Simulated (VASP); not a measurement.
Runs of VASP 6.6.1 on MnS. The structure is that of space group Fm-3m (No. 225), or close to it. The cells are those of the table. 

```tsv
cell	gap on the mesh (eV)	pressure (GPa)
a = 3.295 Å, angles 60.0°, 2 atoms	none	3.4
a = 3.361 Å, angles 60.0°, 2 atoms	none	-5.3
a = 3.340 Å, angles 60.0°, 2 atoms	none	-2.8
a = 3.273 Å, angles 60.0°, 2 atoms	none	(a)
```

Alike in all rows: task single point; level PBE; potentials or basis VASP PAW PBE potentials, release 64 (Mn_pv, S); no spin polarisation; k mesh 12 × 12 × 12; cutoff (eV) 520; smearing gaussian 0.05 eV.

Q: Fill in the values left out.

A: (a) 7.1.

Caveats: the run has no spin polarisation; semilocal functionals often make such compounds metallic where correlation or magnetic order opens a gap, which also shifts bond lengths.

A gap of «none» marks levels without a gap at the run's occupations.

Timing: 4 timed runs behind this (PBE single point; inputs of 2 atoms) needed 17 to 27 s of wall time each, on one MPI rank of Intel Xeon Platinum 8488C (Sapphire Rapids). Launch command: `mpirun -np 1 vasp_std > vasp.out`. The hosts were shared, so the times are rough.
